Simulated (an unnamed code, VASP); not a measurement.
**Li2O: VASP beside the unnamed code**

File INCAR:

```
  PREC = Accurate
  ENCUT = 750
  EDIFF = 1E-6
  ISMEAR = 0
  SIGMA = 0.02
  LREAL = F
  LASPH = T
  NELM = 120
  ALGO = Normal
  ISIF = 2
  LWAVE = F
  LCHARG = F
  GGA = PE
  NBANDS = 13
  GGA_COMPAT = F
```

Contents of KPOINTS:

```
regular mesh
0
Gamma
  8 8 8
```

The input POSCAR:

```
Li2O
1.0
    0.0000000000      2.4034966500      2.4034966500
    2.4034966500      0.0000000000      2.4034966500
    2.4034966500      2.4034966500      0.0000000000
Li O
2 1
Direct
    0.2500000000      0.2500000000      0.2500000000
    0.7500000000      0.7500000000      0.7500000000
    0.0000000000      0.0000000000      0.0000000000
```

Input for the unnamed code:

```yaml
crystal:
  lattice:
    - [0.0, 2.40349665, 2.40349665]
    - [2.40349665, 0.0, 2.40349665]
    - [2.40349665, 2.40349665, 0.0]
  atoms:
    - { symbol: Li, position: [0.25, 0.25, 0.25] }
    - { symbol: Li, position: [0.75, 0.75, 0.75] }
    - { symbol: O, position: [0.0, 0.0, 0.0] }
basis:
  ecutwfc: 420
kpoints:
  mp_grid: { grid: [8, 8, 8] }
hamiltonian:
  xc: pbe
scf:
  occupations: { method: gaussian, width: 0.02 }
output:
  forces: true
  stress: true
  eigenvalues: true
```

Alike in both runs: task single point; functional PBE; k mesh 8 × 8 × 8; occupations gaussian, width 0.02 eV; no spin polarisation.

|  | VASP | unnamed code |
| --- | --- | --- |
| version | VASP 6.6.1 | unnamed code |
| potentials or method | VASP PAW PBE potentials, release 64 (Li_sv, O), cutoff 750 eV | scalar-relativistic, plane waves, PAW |
| valence electrons in the cell | 12 | 12 |

VASP gave:

* gap on the k mesh at the Fermi level (eV): 4.44
* least direct gap on the mesh (eV): 4.44
* pressure (GPa): -7.7

What did the unnamed code give for the same quantities?

gap on the k mesh at the Fermi level (eV): 4.44; least direct gap on the mesh (eV): 4.44; pressure (GPa): -7.3.
